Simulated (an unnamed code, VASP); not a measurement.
PbO in VASP and in the unnamed code

```
Pb O
1.0
     3.97959    0.00000    0.00000
     0.00000    3.97959    0.00000
     0.00000    0.00000    5.01114
Pb O
2 2
Direct
  0.00000 0.50000 0.23631
  0.50000 0.00000 0.76369
  0.00000 0.00000 0.00000
  0.50000 0.50000 0.00000
```

Alike in both runs: functional r2SCAN; dispersion rVV10; k mesh 8 × 8 × 6; occupations gaussian, width 0.02 eV; no spin polarisation.

The unnamed code relaxed the structure, and its values are those at the end. VASP's run is a single point on that final structure, the one shown.

```csv
,VASP,unnamed code
version,VASP 6.6.1,unnamed code
potentials or method,"VASP PAW PBE potentials, release 64 (Pb_d, O)","scalar-relativistic, plane waves, PAW"
plane-wave cutoff (eV),520,500
valence electrons in the cell,40,40
```

The unnamed code gave:

| Property | Result |
| --- | --- |
| gap on the k mesh at the Fermi level (eV) | 1.50 |
| least direct gap on the mesh (eV) | 2.66 |
| pressure (GPa) | 0.0 |
| rms of the force components (eV/Å) | 0.000 |

Problem. Which values does VASP return?

Solution. gap on the k mesh at the Fermi level (eV): 1.50; least direct gap on the mesh (eV): 2.66; pressure (GPa): 0.6; rms of the force components (eV/Å): 0.049.

VASP's potentials were made for PBE, not for r2SCAN.

Spin-orbit coupling is off throughout.

Run times:

|  | VASP | unnamed code |
| --- | --- | --- |
| wall time | not given | 63 s |
| run on | 1 core | 2 threads |
| processor | Intel Xeon Platinum 8259CL (Skylake/Cascade Lake) | Arm Neoverse V2 |
| launch command | `mpirun -np 1 vasp_std > vasp.out` | `dft run input.yaml --threads 2 --pin off --max-ram 5120MiB --backend cpu --events-out ev --progress --plain --runs-dir out` |

Each run was timed once on a host shared with other jobs, which can slow it. The unnamed code's time covers its whole relaxation, of 6 steps. The unnamed code was a development build. These times show the scale of the cost.
